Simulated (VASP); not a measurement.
Here is a VASP 6.6.1 calculation.

File INCAR:

```
PREC     = Accurate       # precision mode
ENCUT    = 520            # plane-wave cutoff, eV
EDIFF    = 1E-6           # SCF threshold, eV
ISMEAR   = 0              # smearing method
SIGMA    = 0.1            # smearing width, eV
LREAL    = False          # projectors in reciprocal space
LASPH    = True           # aspherical terms in the spheres
NELM     = 150            # most SCF steps
ALGO     = Normal         # electronic algorithm
ISIF     = 2              # what is computed and relaxed
LWAVE    = False          # write WAVECAR
LCHARG   = False          # write CHGCAR
ISPIN    = 2              # spin polarisation
MAGMOM   = 1 1 1 1 0      # initial moments
LORBIT   = 11             # projections on sites
LMAXMIX  = 4              # l up to which the mixer works
GGA      = PE             # functional
NBANDS   = 37             # bands
```

File KPOINTS:

```
regular mesh
0
Gamma
  4 4 6
```

The input POSCAR:

```
Ta4O
1.0
    2.9695675115     -4.6659627526      0.0000000000
    2.9695675115      4.6659627526      0.0000000000
   -0.6223538383      0.0000000000      2.8373196042
Ta O
4 1
Direct
    0.2548107017      0.7451892983      0.0000000000
    0.7807025994      0.7807025994      0.5967592823
    0.7451892983      0.2548107017      0.0000000000
    0.2192974006      0.2192974006      0.4032407177
    0.5000000000      0.5000000000      0.0000000000
```

Potentials or basis: VASP PAW PBE potentials, release 64 (Ta_pv, O).

Command:

```console
$ cat potpaw_PBE.64/Ta_pv/POTCAR potpaw_PBE.64/O/POTCAR > POTCAR
$ mpirun -np 1 vasp_std > vasp.out
```

Question: Estimate the pressure.

Answer: 0.2 GPa.

Question: Estimate the largest force.

Answer: 0.049 eV/Å.

Question: What does it give for the net moment?

Answer: 0.00 μB per cell.

Question: Predict the band gap on the k mesh.

Answer: Zero (filled and empty bands overlap).

Stress tensor (GPa, compression positive):
```
 0.50  0.00 -0.11
 0.00  0.09  0.00
-0.11  0.00  0.05
```

Caveat: the k points lie up to 0.37 Å⁻¹ apart, too coarse for converged energies and pressures of a metal; spin-orbit coupling is left out, which moves the levels of the heavy elements.

Run time: the PBE single point behind this (5 atoms in its input) took 2.6 min (wall time) on one MPI rank of Intel Xeon Platinum 8259CL (Skylake/Cascade Lake). The host was shared with other jobs, which can slow a run.
